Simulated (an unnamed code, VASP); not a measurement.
# WC in VASP and in the unnamed code

The input INCAR:

```
PREC     = Accurate       # precision mode
ENCUT    = 1300           # plane-wave cutoff, eV
EDIFF    = 1E-6           # SCF threshold, eV
ISMEAR   = 0              # smearing method
SIGMA    = 0.15           # smearing width, eV
LREAL    = F              # projectors in reciprocal space
LASPH    = T              # aspherical terms in the spheres
NELM     = 120            # most SCF steps
ALGO     = Normal         # electronic algorithm
ISIF     = 2              # what is computed and relaxed
LWAVE    = F              # write WAVECAR
LCHARG   = T              # write CHGCAR
GGA      = PS             # functional
LELF     = T              # ELF
LVHAR    = T            
NBANDS   = 16             # bands
GGA_COMPAT= F
```

The input KPOINTS:

```
Automatic mesh
0
Gamma
  18 18 16
```

File POSCAR:

```
WC
1.0
    2.8424914073      0.0000000000      0.0000000000
   -1.4212457036      2.5621460858      0.0000000000
    0.0000000000      0.0000000000      2.8290000000
W C
1 1
Direct
    0.0000000000      0.0000000000      0.0000000000
    0.6666666667      0.3333333333      0.5000000000
```

Input for the unnamed code:

```yaml
crystal:
  lattice:
    - [2.8424914073, 0.0, 0.0]
    - [-1.4212457036, 2.5621460858, 0.0]
    - [0.0, 0.0, 2.829]
  atoms:
    - { symbol: W, position: [0.0, 0.0, 0.0] }
    - { symbol: C, position: [0.6666666667, 0.3333333333, 0.5] }
basis:
  ecutwfc: 420
kpoints:
  mp_grid: { grid: [18, 18, 16] }
hamiltonian:
  xc: pbesol
scf:
  occupations: { method: gaussian, width: 0.15 }
output:
  forces: true
  stress: true
  eigenvalues: true
```

Change from the starting cell: strain -0.0200 x Voigt [1, -1, 0, 0, 0, 0], atoms carried along.

Alike in both runs: task single point; functional PBEsol; k mesh 18 × 18 × 16; occupations gaussian, width 0.15 eV; no spin polarisation.

|  | VASP | unnamed code |
| --- | --- | --- |
| version | VASP 6.6.1 | unnamed code |
| potentials or method | VASP PAW PBE potentials, release 64 (W_sv, C_h) | scalar-relativistic, plane waves, PAW |
| plane-wave cutoff (eV) | 1300 | 420 |
| valence electrons in the cell | 18 | 18 |

|  | VASP | unnamed code | unnamed code less VASP |
| --- | --- | --- | --- |
| gap on the k mesh at the Fermi level (eV) | none | none | - |
| pressure (GPa) | 0.9 | -0.3 | -1.19 |
| traceless stress, the component that is largest in VASP (GPa) | 10.78 | 10.82 | +0.036 |
| rms of the force components (eV/Å) | 0.121 | 0.118 | -0.0030 |

VASP's potentials were made for PBE, not for PBEsol. Atom by atom the forces differ by 0.003 eV/Å (rms over components). A gap of «none» marks a metal or a gap that the smearing closes.

Neither program's run includes spin-orbit coupling.

Run times:

- unnamed code: 21 s of wall time on 1 thread of an Arm Neoverse V1, started by `dft run input.yaml --threads 1 --pin off --max-ram 2560MiB --backend cpu --events-out ev --progress --plain --runs-dir out`.

Each time is that of a single run on a shared host, so it is rough. A time includes anything else that the run computed. The unnamed code was a development build. These times show the scale of the cost.
